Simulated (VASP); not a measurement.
# TiAl in VASP: further runs

Runs on TiAl. Level: PBEsol. Tasks: single point.

Everything below comes from runs of VASP 6.6.1. Logs are shortened: lines on timing, memory, paths and dates and some standing lists are left out, and cuts for length are marked.

## 1. The cell of the first run

The typed cell holds 2 atoms: a = 4.013 Å, b = 4.013 Å, c = 2.813 Å, α = 90.00°, β = 135.56°, γ = 90.00°.

## 2. Single point, PBEsol

Contents of INCAR:

```
SYSTEM = TiAl
PREC = Accurate
ENCUT = 520
EDIFF = 1E-6
ISMEAR = 0
SIGMA = 0.1
LREAL = .FALSE.
LASPH = .TRUE.
NELM = 100
ALGO = Fast
ISIF = 2
LWAVE = .FALSE.
LCHARG = .FALSE.
GGA = PS
NBANDS = 14
```

Contents of KPOINTS:

```
regular mesh
0
G
  9 9 17
  0 0 0
```

Contents of POSCAR:

```
TiAl
1.0
    4.0125451411      0.0000000000     -0.0020298583
    0.0000000000      4.0125456545      0.0000000000
   -2.0072673657      0.0000000000      1.9701188734
Ti Al
1 1
Direct
    0.0000000000      0.0000000000      0.0000000000
    0.5000000000      0.5000000000      0.0000000000
```

Potentials or basis: VASP PAW PBE potentials, release 64 (Ti_sv, Al).

Run with:

```
cat potpaw_PBE.64/Ti_sv/POTCAR potpaw_PBE.64/Al/POTCAR > POTCAR
mpirun -np 1 vasp_std > vasp.out
```

OUTCAR:

```text
SYSTEM = TiAl
   PREC = Accurate
   ENCUT = 520
   EDIFF = 1E-6
   ISMEAR = 0
   LREAL = .FALSE.
   LASPH = .TRUE.
   NELM = 100
   ISIF = 2
   GGA = PS

 ion  position               nearest neighbor table
   1  0.000  0.000  0.000-   2 2.81   2 2.81   2 2.81   2 2.81   2 2.84   2 2.84   2 2.84   2 2.84

   2  0.500  0.500  0.000-   1 2.81   1 2.81   1 2.81   1 2.81   1 2.84   1 2.84   1 2.84   1 2.84

  LATTYP: Found a simple monoclinic cell.
 ALAT       =     2.8097176598
 B/A-ratio  =     1.4280956809
 C/A-ratio  =     1.0010114144
 COS(beta)  =    -0.0186977998

  Lattice vectors:

 A1 = (   2.0052777754,   0.0000000000,   1.9680890151)
 A2 = (   0.0000000000,   4.0125456545,   0.0000000000)
 A3 = (  -2.0072673657,   0.0000000000,   1.9701188734)

Analysis of symmetry for initial positions (statically):
=====================================================================
 Subroutine PRICEL returns:
 Original cell was already a primitive cell.

 Routine SETGRP: Setting up the symmetry group for a
 simple monoclinic supercell.

 Subroutine GETGRP returns: Found  4 space group operations
 (whereof  4 operations were pure point group operations)
 out of a pool of  4 trial point group operations.

The static configuration has the point symmetry C_2h.

Analysis of symmetry for dynamics (positions and initial velocities):
=====================================================================
 Subroutine PRICEL returns:
 Original cell was already a primitive cell.

 Routine SETGRP: Setting up the symmetry group for a
 simple monoclinic supercell.

 Subroutine GETGRP returns: Found  4 space group operations
 (whereof  4 operations were pure point group operations)
 out of a pool of  4 trial point group operations.

The dynamic configuration has the point symmetry C_2h.

 Subroutine INISYM returns: Found  4 space group operations
 (whereof  4 operations are pure point group operations),
 and found     1 'primitive' translations

----------------------------------------------------------------------------------------

                                     Primitive cell

  volume of cell :      31.7036

  direct lattice vectors                    reciprocal lattice vectors
     4.012545141  0.000000000 -0.002029858     0.249346898  0.000000000  0.254048574
     0.000000000  4.012545655  0.000000000     0.000000000  0.249218348  0.000000000
    -2.007267366  0.000000000  1.970118873     0.000256908  0.000000000  0.507845337

  length of vectors
     4.012545655  4.012545655  2.812559449     0.355969877  0.249218348  0.507845402

  position of ions in fractional coordinates (direct lattice)
     0.000000000  0.000000000  0.000000000
     0.500000000  0.500000000  1.000000000

  ion indices of the primitive-cell ions
   primitive index   ion index
                 1           1
                 2           2

----------------------------------------------------------------------------------------

 KPOINTS: regular mesh

Automatic generation of k-mesh.
 Grid dimensions read from file:
 generate k-points for:    9    9   17

 Generating k-lattice:

  Cartesian coordinates                     Fractional coordinates (reciprocal lattice)
     0.027705211  0.000000000  0.028227619     0.111111111  0.000000000  0.000000000
     0.000000000  0.027690928  0.000000000     0.000000000  0.111111111  0.000000000
     0.000015112  0.000000000  0.029873255     0.000000000  0.000000000  0.058823529

  Length of vectors
     0.039552209  0.027690928  0.029873259

  Shift w.r.t. Gamma in fractional coordinates (k-lattice)
     0.000000000  0.000000000  0.000000000

 Subroutine IBZKPT returns following result:
 ===========================================

 Found    385 irreducible k-points:

 Following reciprocal coordinates:
            Coordinates               Weight
  0.000000  0.000000  0.000000      1.000000
  0.111111  0.000000  0.000000      2.000000
  0.222222  0.000000  0.000000      2.000000
  0.333333  0.000000  0.000000      2.000000
  0.444444  0.000000  0.000000      2.000000
  0.000000  0.111111  0.000000      2.000000
[... 16 lines left out ...]
  0.222222  0.444444  0.000000      4.000000
  0.333333  0.444444  0.000000      4.000000
 [... further k-points ...]
   k-points           NKPTS =    385   k-points in BZ     NKDIM =    385   number of bands    NBANDS=     14
   number of dos      NEDOS =    301   number of ions     NIONS =      2
   total plane-waves  NPLWV =  21600
   dimension x,y,z NGX =    30 NGY =   30 NGZ =   24
   dimension x,y,z NGXF=    60 NGYF=   60 NGZF=   48
   ions per type =               1   1
   NGX,Y,Z   is equivalent  to a cutoff of  12.43, 12.43, 14.19 a.u.
   NGXF,Y,Z  is equivalent  to a cutoff of  24.86, 24.86, 28.37 a.u.
 SYSTEM =  TiAl
   PREC   = accura    normal or accurate (medium, high low for compatibility)
   ISTART =      0    job   : 0-new  1-cont  2-samecut
   ICHARG =      2    charge: 1-file 2-atom 10-const
   ISPIN  =      1    spin polarized calculation?
   LNONCOLLINEAR =      F non collinear calculations
   LSORBIT =      F    spin-orbit coupling
   LASPH  =      T    aspherical Exc in radial PAW
   ENCUT  =  520.0 eV  38.22 Ry    6.18 a.u.   7.46  7.46  5.23*2*pi/ulx,y,z
   NELM   =    100;   NELMIN=  2; NELMDL= -5     # of ELM steps
   EDIFF  = 0.1E-05   stopping-criterion for ELM
   LREAL  =      F    real-space projection
   EDIFFG = 0.1E-04   stopping-criterion for IOM
   NSW    =      0    number of steps for IOM
   IBRION =     -1    ionic relax: 0-MD 1-quasi-New 2-CG
   NFREE  =      0    steps in history (QN), initial steepest desc. (CG)
   ISIF   =      2    stress and relaxation
   ISYM   =      2    0-nonsym 1-usesym 2-fastsym
   POTIM  = 0.5000    time-step for ionic-motion
   TEBEG  =    0.0;   TEEND  =   0.0 temperature during run
   PSTRESS=    0.0 pullay stress
   NELECT =      15.0000    total number of electrons
   NUPDOWN=      -1.0000    fix difference up-down
   EMIN   =  10.00;   EMAX   =-10.00  energy-range for DOS
   EFERMI =   0.00;   METHOD = LEGACY
   ISMEAR =     0;   SIGMA  =   0.10  broadening in eV -4-tet -1-fermi 0-gaus
   EFERMI_NEDOS =   21; number of points for ismear=-14 and -15
   IALGO  =     68    algorithm
   IMIX   =      4    mixing-type and parameters
     AMIX     =   0.40;   BMIX     =  1.00
     AMIX_MAG =   1.60;   BMIX_MAG =  1.00
  volume/ion in A,a.u.               =      15.85       106.97
  Fermi-wavevector in a.u.,A,eV,Ry     =   1.275662  2.410652 22.140960  1.627315
  Thomas-Fermi vector in A             =   2.408362
   LORBIT       =      0    0 simple, 1 ext, 2 COOP (PROOUT), +10 PAW based schemes
   GGA     = PS    functional components
   LHFCALC =     F    Hartree Fock is set to
   AEXX    =    0.0000 exact exchange contribution
   IVDW    =     0    specifies the selected vdW correction
   LEPSILON=     F    determine dielectric tensor
   LRPA    =     F    only Hartree local field effects (RPA)
 non-spin polarized calculation
 RMM-DIIS sequential band-by-band and
 Gauss-broadening in eV      SIGMA  =   0.10
  energy-cutoff  :      520.00
  volume of cell :       31.70
 maximum number of plane-waves:       877
 NGX is ok and might be reduce to    30

 number of electron      15.0000002 magnetization

 Free energy of the ion-electron system (eV)
  ---------------------------------------------------
  ext. energy  EPLUGINS =         0.00000000
  ---------------------------------------------------
  free energy    TOTEN  =       -13.25029316 eV

  energy without entropy =      -13.24033113  energy(sigma->0) =      -13.24531214

 E-fermi :   8.4673     XC(G=0): -11.2401

 val. band max:        8.4672642196   @ k =  -0.1111   0.1111   0.4706
 cond. band min:       8.4724811812   @ k =   0.1111   0.1111   0.3529
 fundamental gap:      0.0052169615
 Fermi energy:         8.4673299591

 k-point     1 :       0.0000    0.0000    0.0000
  band No.  band energies     occupation
      1     -47.8786      2.00000
      2     -24.3779      2.00000
      3     -23.9281      2.00000
      4     -23.9204      2.00000
      5      -0.6527      2.00000
      6       6.5658      2.00000
      7       7.6040      2.00000
      8       8.2501      1.99788
      9      10.6292      0.00000
     10      10.6943      0.00000
     11      11.8054      0.00000
     12      14.9246      0.00000
     13      16.8625      0.00000
     14      16.9333      0.00000

 k-point     2 :       0.1111    0.0000    0.0000
  band No.  band energies     occupation
      1     -47.8713      2.00000
      2     -24.3707      2.00000
      3     -23.9843      2.00000
      4     -23.9199      2.00000
      5      -0.4067      2.00000
      6       6.7596      2.00000
      7       7.6882      2.00000
      8       8.0128      2.00000
      9      10.6977      0.00000
     10      10.9597      0.00000
     11      11.5667      0.00000
     12      14.5942      0.00000
     13      14.9664      0.00000
     14      17.1944      0.00000

 k-point     3 :       0.2222    0.0000    0.0000
  band No.  band energies     occupation
      1     -47.8528      2.00000
      2     -24.3524      2.00000
      3     -24.1363      2.00000
      4     -23.9068      2.00000
      5       0.3147      2.00000
      6       7.2039      2.00000
      7       7.5221      2.00000
      8       7.6947      2.00000
      9      10.8067      0.00000
     10      11.0401      0.00000
     11      11.6682      0.00000
     12      12.5237      0.00000
     13      14.8688      0.00000
     14      18.0158      0.00000

 k-point     4 :       0.3333    0.0000    0.0000
  band No.  band energies     occupation
      1     -47.8315      2.00000
      2     -24.3315      2.00000
      3     -24.3059      2.00000
      4     -23.8917      2.00000
      5       1.4706      2.00000
      6       6.5942      2.00000
      7       7.0625      2.00000
      8       7.8264      2.00000
      9      10.5306      0.00000
     10      10.9321      0.00000
     11      12.0318      0.00000
     12      12.6115      0.00000
     13      14.6207      0.00000
     14      19.1600      0.00000

 k-point     5 :       0.4444    0.0000    0.0000
  band No.  band energies     occupation
      1     -47.8176      2.00000
      2     -24.4148      2.00000
      3     -24.3178      2.00000
      4     -23.8818      2.00000
      5       3.0024      2.00000
      6       4.8089      2.00000
      7       6.7952      2.00000
      8       8.1599      1.99999
      9      10.2336      0.00000
     10      11.0163      0.00000
     11      12.7257      0.00000
[... 276 lines left out ...]
 k-point    22 :       0.1111    0.4444    0.0000
  band No.  band energies     occupation
      1     -47.8706      2.00000
      2     -24.3904      2.00000
      3     -23.9834      2.00000
      4     -23.9192      2.00000
      5       0.9891      2.00000
      6       3.5536      2.00000
      7       7.9123      2.00000
      8       9.2072      0.00000
      9       9.8337      0.00000
     10      10.3407      0.00000
     11      11.5976      0.00000
     12      15.6056      0.00000
     13      17.9990      0.00000
     14      19.4456      0.00000

 k-point    23 :       0.2222    0.4444    0.0000
  band No.  band energies     occupation
      1     -47.8521      2.00000
      2     -24.3704      2.00000
      3     -24.1345      2.00000
      4     -23.9061      2.00000
      5       1.5265      2.00000
      6       4.3023      2.00000
      7       8.1730      1.99997
      8       8.5337      0.34824
      9       9.5747      0.00000
     10      10.4821      0.00000
     11      11.0900      0.00000
     12      14.1912      0.00000
     13      17.1997      0.00000
     14      18.6245      0.00000

 k-point    24 :       0.3333    0.4444    0.0000
  band No.  band energies     occupation
      1     -47.8309      2.00000
      2     -24.3476      2.00000
      3     -24.3033      2.00000
      4     -23.8910      2.00000
      5       2.3632      2.00000
      6       5.3983      2.00000
      7       7.0600      2.00000
      8       8.3088      1.97501
      9       9.8391      0.00000
     10      10.5847      0.00000
     11      10.6543      0.00000
     12      13.1021      0.00000
     13      15.2973      0.00000
     14      19.5966      0.00000

 [... further k-points ...]
[... 5 lines left out ...]
  --------------------------------------------------------------------------------------
  -------------------------------------------------------------------------------------
  Total       -0.3768438      0.0436126     -0.0064417      0.0000000      0.0000000     -0.0025073
  in kB      -19.0442362      2.2040125     -0.3255411      0.0000000      0.0000000     -0.1267100
  external PRESSURE =      -5.7219216 kB  Pullay stress =       0.0000000 kB

 VOLUME and BASIS-vectors are now :
 -----------------------------------------------------------------------------
  energy-cutoff  :      520.00
  volume of cell :       31.70
      direct lattice vectors                 reciprocal lattice vectors
     4.012545141  0.000000000 -0.002029858     0.249346898  0.000000000  0.254048574
     0.000000000  4.012545655  0.000000000     0.000000000  0.249218348  0.000000000
    -2.007267366  0.000000000  1.970118873     0.000256908  0.000000000  0.507845337

 POSITION                                       TOTAL-FORCE (eV/Angst)
 -----------------------------------------------------------------------------------
      0.00000      0.00000      0.00000         0.000000      0.000000      0.000000
      2.00627      2.00627     -0.00101         0.000000      0.000000      0.000000
 -----------------------------------------------------------------------------------
    total drift:                                0.000000     -0.000000     -0.000000

  FREE ENERGIE OF THE ION-ELECTRON SYSTEM (eV)
  ---------------------------------------------------
  free  energy   TOTEN  =       -13.2502931552 eV

  energy  without entropy=      -13.2403311258  energy(sigma->0) =      -13.24531214
```

Wall time 3 min (1 thread of AMD EPYC 9R45 (Zen 5), shared host); peak memory 0.27 GiB.

Results:

| Quantity | Value |
| --- | --- |
| Free energy | -13.2503 eV |
| Pressure | -0.6 GPa |
| Band gap on the k mesh | zero (an odd number of electrons rules out a gap without spin polarisation) |

Stress tensor (GPa, compression positive):
```
-1.90  0.00 -0.01
 0.00  0.22  0.00
-0.01  0.00 -0.03
```

Levels at points of the mesh, in eV from the Fermi level:
```
           k point  band 5  band 6  band 7  band 8  band 9  band 10  band 11  band 12
(0.00, 0.00, 0.00)   -9.12   -1.90   -0.86   -0.22    2.16     2.23     3.34     6.46
```

Caveat: the PAW data sets were made with another functional, which shifts forces and pressure a little.

## 3. Single point, PBEsol

Contents of INCAR:

```
PREC = Accurate
ENCUT = 520
EDIFF = 1E-6
ISMEAR = 0
SIGMA = 0.1
LREAL = False
LASPH = True
NELM = 80
ALGO = Fast
ISIF = 2
LWAVE = False
LCHARG = False
GGA = PS
NBANDS = 14
ISYM = 0
```

Contents of KPOINTS:

```
Automatic mesh
0
Gamma
  9 9 17
```

Contents of POSCAR:

```
TiAl
1.0
    4.0125456545      0.0000000000      0.0000000000
    0.0000000000      4.0125456545      0.0000000000
   -2.0062728273      0.0000000000      1.9664726597
Ti Al
1 1
Direct
    0.0000000000      0.0000000000      0.0000000000
    0.5000000000      0.5000000000      0.0000000000
```

Potentials or basis: VASP PAW PBE potentials, release 64 (Ti_sv, Al).

Run with:

```
cat potpaw_PBE.64/Ti_sv/POTCAR potpaw_PBE.64/Al/POTCAR > POTCAR
mpirun -np 1 vasp_std > vasp.out
```

Wall time 5.5 min (1 thread of AMD EPYC 9R45 (Zen 5), shared host); peak memory 0.39 GiB.

The run converged. Its results:

* Free energy: -13.2502 eV
* Pressure: -0.4 GPa
* Band gap on the k mesh: zero (an odd number of electrons rules out a gap without spin polarisation)

Stress tensor (GPa, compression positive):
```
-1.75  0.00 -0.08
 0.00  0.38  0.00
-0.08  0.00  0.23
```

Levels at points of the mesh, in eV from the Fermi level:
| k point | band 3 | band 4 | band 5 | band 6 | band 7 | band 8 | band 9 | band 10 | band 11 | band 12 |
| --- | --- | --- | --- | --- | --- | --- | --- | --- | --- | --- |
| (0.00, 0.00, 0.00) | -32.39 | -32.38 | -9.13 | -1.91 | -0.86 | -0.22 | 2.17 | 2.23 | 3.35 | 6.46 |

Caveat: the PAW data sets were made with another functional, which shifts forces and pressure a little.

## 4. Single point, PBEsol

Contents of INCAR:

```
SYSTEM = TiAl
ALGO = Fast
EDIFF = 1E-7
ENCUT = 520
GGA = PS
ISIF = 2
ISMEAR = 0
ISYM = 0
LASPH = .TRUE.
LCHARG = .TRUE.
LELF = .TRUE.
LREAL = .FALSE.
LVHAR = .TRUE.
LWAVE = .FALSE.
NBANDS = 14
NELM = 80
PREC = Accurate
SIGMA = 0.1
```

Contents of KPOINTS:

```
k-points
0
G
  9 9 17
  0 0 0
```

Contents of POSCAR:

```
TiAl
1.0
    4.0125451411      0.0000000000     -0.0020298583
    0.0000000000      4.0125456545      0.0000000000
   -2.0072673657      0.0000000000      1.9701188734
Ti Al
1 1
Direct
    0.0000000000      0.0000000000      0.0000000000
    0.5000000000      0.5000000000      0.0000000000
```

Run with:

```
cat potpaw_PBE.64/Ti_sv/POTCAR potpaw_PBE.64/Al/POTCAR > POTCAR
mpirun -np 1 vasp_std > vasp.out
```

It took 7.1 min on 1 thread of AMD EPYC 9R45 (Zen 5), shared host; peak memory 0.39 GiB.

The run converged. Its results:

```yaml
Free_energy: -13.2503 eV
Pressure: -0.6 GPa
Band_gap_on_the_k_mesh: zero (an odd number of electrons rules out a gap without spin polarisation)
```

Stress tensor (GPa, compression positive):
```
-1.90  0.00 -0.01
 0.00  0.22  0.00
-0.01  0.00 -0.03
```

Levels at points of the mesh, in eV from the Fermi level:
```tsv
k point	band 5	band 6	band 7	band 8	band 9	band 10
(0.00, 0.00, 0.00)	-9.12	-1.90	-0.86	-0.22	2.16	2.23
```

Caveat: the PAW data sets were made with another functional, which shifts forces and pressure a little.
